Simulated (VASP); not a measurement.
# Ir (P6_3/mmc) in VASP: a series of runs

The runs below take Ir through single point, with r2SCAN.

Program: VASP 6.6.1. These are calculated values, not measurements. Logs are shortened: lines on timing, memory, paths and dates and some standing lists are left out, and cuts for length are marked.

### 1 The cell of the first run

Symmetry: P6_3/mmc, No. 194, hexagonal system. Conventional cell: a = 2.683 Å, b = 2.683 Å, c = 8.770 Å, α = 90.00°, β = 90.00°, γ = 120.00°. Ir (site symmetry -3m) has 12 Ir at 2.68 Å within 3.5 Å. Ir (site symmetry -6m2) has 12 Ir at 2.68 Å within 3.5 Å.

This isn't the form of Ir at room conditions, which is fcc.

### 2 Single point, r2SCAN (13.67 Å³/atom)

Input file POSCAR:

```
Ir
1.0
    2.6831898863      0.0000000000      0.0000000000
   -1.3415949432      2.3237106048      0.0000000000
    0.0000000000      0.0000000000      8.7704638102
Ir
4
Direct
    0.0000000000      0.0000000000      1.0000000000
    0.0000000000      0.0000000000      0.5000000000
    0.3333333333      0.6666666667      0.2500000000
    0.6666666667      0.3333333333      0.7500000000
```

Input file INCAR.step1:

```
SYSTEM = Ir
  PREC = Accurate
  ENCUT = 620
  ISMEAR = -1
  SIGMA = 0.1
  LREAL = .FALSE.
  LASPH = .TRUE.
  NELM = 120
  NBANDS = 42
  GGA = PE
  ALGO = Normal
  EDIFF = 1E-5
  LWAVE = .TRUE.
  LCHARG = .FALSE.
  GGA_COMPAT = .FALSE.
```

Input file INCAR.step2:

```
SYSTEM = Ir
  PREC = Accurate
  ENCUT = 620
  EDIFF = 1E-6
  ISMEAR = -1
  SIGMA = 0.1
  LREAL = .FALSE.
  LASPH = .TRUE.
  NELM = 120
  ALGO = Normal
  ISIF = 2
  LWAVE = .FALSE.
  LCHARG = .TRUE.
  METAGGA = R2SCAN
  LMIXTAU = .TRUE.
  LELF = .TRUE.
  LVHAR = .TRUE.
  NBANDS = 42
  ISTART = 1
  GGA_COMPAT = .FALSE.
```

Input file KPOINTS:

```
regular mesh
0
G
  15 15 4
  0 0 0
```

Potentials or basis: VASP PAW PBE potentials, release 64 (Ir_sv_GW).

The run is started by

```
cat potpaw_PBE.64/Ir_sv_GW/POTCAR > POTCAR
cp INCAR.step1 INCAR
mpirun -np 1 vasp_std > vasp.out
cp INCAR.step2 INCAR
mpirun -np 1 vasp_std > vasp.out
```

OUTCAR:

```text
SYSTEM = Ir
   PREC = Accurate
   ENCUT = 620
   EDIFF = 1E-6
   ISMEAR = -1
   LREAL = .FALSE.
   LASPH = .TRUE.
   NELM = 120
   ISIF = 2
   METAGGA = R2SCAN
   ISTART = 1

 ion  position               nearest neighbor table
   1  0.000  0.000  0.000-   3 2.68   4 2.68   4 2.68   3 2.68   4 2.68   3 2.68
   2  0.000  0.000  0.500-   3 2.68   4 2.68   4 2.68   3 2.68   4 2.68   3 2.68
   3  0.333  0.667  0.250-   1 2.68   2 2.68   1 2.68   2 2.68   1 2.68   2 2.68
   4  0.667  0.333  0.750-   1 2.68   2 2.68   1 2.68   2 2.68   1 2.68   2 2.68

  LATTYP: Found a hexagonal cell.
 ALAT       =     2.6831898863
 C/A-ratio  =     3.2686705682

  Lattice vectors:

 A1 = (   2.6831898863,   0.0000000000,   0.0000000000)
 A2 = (  -1.3415949432,   2.3237106048,   0.0000000000)
 A3 = (   0.0000000000,   0.0000000000,   8.7704638102)

Analysis of symmetry for initial positions (statically):
=====================================================================
 Subroutine PRICEL returns:
 Original cell was already a primitive cell.

 Routine SETGRP: Setting up the symmetry group for a
 hexagonal supercell.

 Subroutine GETGRP returns: Found 24 space group operations
 (whereof 12 operations were pure point group operations)
 out of a pool of 24 trial point group operations.

The static configuration has the point symmetry D_3d.
 The point group associated with its full space group is D_6h.

Analysis of symmetry for dynamics (positions and initial velocities):
=====================================================================
 Subroutine PRICEL returns:
 Original cell was already a primitive cell.

 Routine SETGRP: Setting up the symmetry group for a
 hexagonal supercell.

 Subroutine GETGRP returns: Found 24 space group operations
 (whereof 12 operations were pure point group operations)
 out of a pool of 24 trial point group operations.

The dynamic configuration has the point symmetry D_3d.
 The point group associated with its full space group is D_6h.

 Subroutine INISYM returns: Found 24 space group operations
 (whereof 12 operations are pure point group operations),
 and found     1 'primitive' translations

----------------------------------------------------------------------------------------

                                     Primitive cell

  volume of cell :      54.6835

  direct lattice vectors                    reciprocal lattice vectors
     2.683189886  0.000000000  0.000000000     0.372690731  0.215173094  0.000000000
    -1.341594943  2.323710605  0.000000000     0.000000000  0.430346188  0.000000000
     0.000000000  0.000000000  8.770463810     0.000000000  0.000000000  0.114019056

  length of vectors
     2.683189886  2.683189886  8.770463810     0.430346188  0.430346188  0.114019056

  position of ions in fractional coordinates (direct lattice)
     0.000000000  0.000000000  0.000000000
     0.000000000  0.000000000  0.500000000
     0.333333333  0.666666667  0.250000000
     0.666666667  0.333333333  0.750000000

  ion indices of the primitive-cell ions
   primitive index   ion index
                 1           1
                 2           2
                 3           3
                 4           4

----------------------------------------------------------------------------------------

 KPOINTS: regular mesh

Automatic generation of k-mesh.
 Grid dimensions read from file:
 generate k-points for:   15   15    4

 Generating k-lattice:

  Cartesian coordinates                     Fractional coordinates (reciprocal lattice)
     0.024846049  0.014344873  0.000000000     0.066666667  0.000000000  0.000000000
     0.000000000  0.028689746  0.000000000     0.000000000  0.066666667  0.000000000
     0.000000000  0.000000000  0.028504764     0.000000000  0.000000000  0.250000000

  Length of vectors
     0.028689746  0.028689746  0.028504764

  Shift w.r.t. Gamma in fractional coordinates (k-lattice)
     0.000000000  0.000000000  0.000000000

 Subroutine IBZKPT returns following result:
 ===========================================

 Found     81 irreducible k-points:

 Following reciprocal coordinates:
            Coordinates               Weight
  0.000000  0.000000  0.000000      1.000000
  0.066667  0.000000  0.000000      6.000000
  0.133333  0.000000  0.000000      6.000000
  0.200000  0.000000  0.000000      6.000000
  0.266667  0.000000  0.000000      6.000000
  0.333333  0.000000  0.000000      6.000000
[... 16 lines left out ...]
  0.333333  0.200000  0.000000     12.000000
  0.400000  0.200000  0.000000      6.000000
 [... further k-points ...]
   k-points           NKPTS =     81   k-points in BZ     NKDIM =     81   number of bands    NBANDS=     42
   number of dos      NEDOS =    301   number of ions     NIONS =      4
   total plane-waves  NPLWV =  41472
   dimension x,y,z NGX =    24 NGY =   24 NGZ =   72
   dimension x,y,z NGXF=    48 NGYF=   48 NGZF=  144
   ions per type =               4
   NGX,Y,Z   is equivalent  to a cutoff of  14.87, 14.87, 13.65 a.u.
   NGXF,Y,Z  is equivalent  to a cutoff of  29.74, 29.74, 27.30 a.u.
 SYSTEM =  Ir
   PREC   = accura    normal or accurate (medium, high low for compatibility)
   ISTART =      1    job   : 0-new  1-cont  2-samecut
   ICHARG =      0    charge: 1-file 2-atom 10-const
   ISPIN  =      1    spin polarized calculation?
   LNONCOLLINEAR =      F non collinear calculations
   LSORBIT =      F    spin-orbit coupling
   LASPH  =      T    aspherical Exc in radial PAW
   ENCUT  =  620.0 eV  45.57 Ry    6.75 a.u.   5.45  5.45 17.81*2*pi/ulx,y,z
   NELM   =    120;   NELMIN=  2; NELMDL=  0     # of ELM steps
   EDIFF  = 0.1E-05   stopping-criterion for ELM
   LREAL  =      F    real-space projection
[... 7 lines left out ...]
   TEBEG  =    0.0;   TEEND  =   0.0 temperature during run
   PSTRESS=    0.0 pullay stress
   NELECT =      68.0000    total number of electrons
   NUPDOWN=      -1.0000    fix difference up-down
   EMIN   =  10.00;   EMAX   =-10.00  energy-range for DOS
   EFERMI =   0.00;   METHOD = LEGACY
   ISMEAR =    -1;   SIGMA  =   0.10  broadening in eV -4-tet -1-fermi 0-gaus
   EFERMI_NEDOS =   21; number of points for ismear=-14 and -15
   IALGO  =     38    algorithm
   IMIX   =      4    mixing-type and parameters
     AMIX     =   0.40;   BMIX     =  1.00
     AMIX_MAG =   1.60;   BMIX_MAG =  1.00
  volume/ion in A,a.u.               =      13.67        92.26
  Fermi-wavevector in a.u.,A,eV,Ry     =   1.760459  3.326784 42.167370  3.099214
  Thomas-Fermi vector in A             =   2.829220
   LORBIT       =      0    0 simple, 1 ext, 2 COOP (PROOUT), +10 PAW based schemes
   METAGGA = R2SCAN    functional components
   LHFCALC =     F    Hartree Fock is set to
   AEXX    =    0.0000 exact exchange contribution
   IVDW    =     0    specifies the selected vdW correction
   LEPSILON=     F    determine dielectric tensor
   LRPA    =     F    only Hartree local field effects (RPA)
 non-spin polarized calculation
  energy-cutoff  :      620.00
  volume of cell :       54.68
 maximum number of plane-waves:      1955
 NGX is ok and might be reduce to    24

 number of electron      67.9999999 magnetization

 Free energy of the ion-electron system (eV)
  ---------------------------------------------------
  ext. energy  EPLUGINS =         0.00000000
  ---------------------------------------------------
  free energy    TOTEN  =      -211.43373343 eV

  energy without entropy =     -211.32399886  energy(sigma->0) =     -211.37886614

 E-fermi :  13.3625     XC(G=0): -16.1601

 val. band max:       13.3566234611   @ k =   0.2667   0.0000   0.2500
 cond. band min:      13.3636635114   @ k =   0.4000   0.2000   0.0000
 fundamental gap:      0.0070400503
 Fermi energy:        13.3624672084

 k-point     1 :       0.0000    0.0000    0.0000
  band No.  band energies     occupation
      1     -81.8217      2.00000
      2     -81.7867      2.00000
      3     -81.7661      2.00000
      4     -81.7314      2.00000
      5     -38.5259      2.00000
      6     -38.0627      2.00000
[... 34 lines left out ...]
     41      21.3005      0.00000
     42      26.5687      0.00000

 k-point     2 :       0.0667    0.0000    0.0000
  band No.  band energies     occupation
      1     -81.8180      2.00000
      2     -81.7843      2.00000
      3     -81.7638      2.00000
      4     -81.7297      2.00000
      5     -38.5126      2.00000
      6     -38.0666      2.00000
[... 34 lines left out ...]
     41      21.2347      0.00000
     42      26.8963      0.00000

 k-point     3 :       0.1333    0.0000    0.0000
  band No.  band energies     occupation
      1     -81.8084      2.00000
      2     -81.7770      2.00000
      3     -81.7565      2.00000
      4     -81.7249      2.00000
      5     -38.4741      2.00000
      6     -38.0849      2.00000
[... 34 lines left out ...]
     41      21.0460      0.00000
     42      27.7031      0.00000

 k-point     4 :       0.2000    0.0000    0.0000
  band No.  band energies     occupation
      1     -81.7941      2.00000
      2     -81.7666      2.00000
      3     -81.7459      2.00000
      4     -81.7186      2.00000
      5     -38.4149      2.00000
      6     -38.1384      2.00000
[... 844 lines left out ...]
     41      22.4565      0.00000
     42      23.1903      0.00000

 k-point    23 :       0.3333    0.2000    0.0000
  band No.  band energies     occupation
      1     -81.7311      2.00000
      2     -81.7257      2.00000
      3     -81.7054      2.00000
      4     -81.6999      2.00000
      5     -38.4250      2.00000
      6     -38.3764      2.00000
[... 34 lines left out ...]
     41      21.6746      0.00000
     42      22.7565      0.00000

 k-point    24 :       0.4000    0.2000    0.0000
  band No.  band energies     occupation
      1     -81.7269      2.00000
      2     -81.7237      2.00000
      3     -81.7034      2.00000
      4     -81.6999      2.00000
      5     -38.4404      2.00000
      6     -38.3886      2.00000
[... 34 lines left out ...]
     41      21.1375      0.00000
     42      21.8355      0.00000

 [... further k-points ...]

------------------------ aborting loop because EDIFF is reached ----------------------------------------

  FORCE on cell =-STRESS in cart. coord.  units (eV):
  Direction    XX          YY          ZZ          XY          YZ          ZX
  --------------------------------------------------------------------------------------
  -------------------------------------------------------------------------------------
  Total        5.4270642      5.4270642      5.3928278     -0.0000000      0.0000000     -0.0000000
  in kB      159.0082031    159.0082032    158.0051064     -0.0000000      0.0000000     -0.0000000
  external PRESSURE =     158.6738376 kB  Pullay stress =       0.0000000 kB

 VOLUME and BASIS-vectors are now :
 -----------------------------------------------------------------------------
  energy-cutoff  :      620.00
  volume of cell :       54.68
      direct lattice vectors                 reciprocal lattice vectors
     2.683189886  0.000000000  0.000000000     0.372690731  0.215173094  0.000000000
    -1.341594943  2.323710605  0.000000000     0.000000000  0.430346188  0.000000000
     0.000000000  0.000000000  8.770463810     0.000000000  0.000000000  0.114019056

 POSITION                                       TOTAL-FORCE (eV/Angst)
 -----------------------------------------------------------------------------------
      0.00000      0.00000      0.00000         0.000000      0.000000     -0.000000
      0.00000      0.00000      4.38523         0.000000      0.000000     -0.000000
     -0.00000      1.54914      2.19262         0.000000     -0.000000     -0.000000
      1.34159      0.77457      6.57785        -0.000000      0.000000      0.000000
 -----------------------------------------------------------------------------------
    total drift:                               -0.000000      0.000000     -0.000000

  FREE ENERGIE OF THE ION-ELECTRON SYSTEM (eV)
  ---------------------------------------------------
  free  energy   TOTEN  =      -211.4337334329 eV

  energy  without entropy=     -211.3239988551  energy(sigma->0) =     -211.37886614
```

Wall time 11 min (1 thread of Intel Xeon Platinum 8259CL at 2.50GHz (Skylake/Cascade Lake), shared host); peak memory 0.33 GiB.

What came out:

```yaml
Free_energy: -211.4337 eV
Pressure: 15.9 GPa
Band_gap_on_the_k_mesh: zero (bands 34 and 35 overlap by 2.82 eV)
```

Stress tensor (GPa, compression positive):
```
15.90  0.00  0.00
 0.00 15.90  0.00
 0.00  0.00 15.80
```

Levels at points of the mesh, in eV from the Fermi level:
| k point | band 30 | band 31 | band 32 | band 33 | band 34 | band 35 | band 36 | band 37 | band 38 | band 39 |
| --- | --- | --- | --- | --- | --- | --- | --- | --- | --- | --- |
| (0.00, 0.00, 0.00) | -3.61 | -3.61 | -2.00 | -2.00 | -1.16 | -1.16 | -0.82 | -0.38 | -0.38 | 0.77 |
| (0.00, 0.00, 0.50) | -3.92 | -2.87 | -2.87 | -1.55 | -1.55 | -1.55 | -1.55 | 0.23 | 0.23 | 0.23 |

Caveat: the cell stands under pressure; the PAW data sets were made with another functional, which shifts forces and pressure a little; spin-orbit coupling is left out, which moves the levels of the heavy elements.

(Part 1 of 2 ends here.)
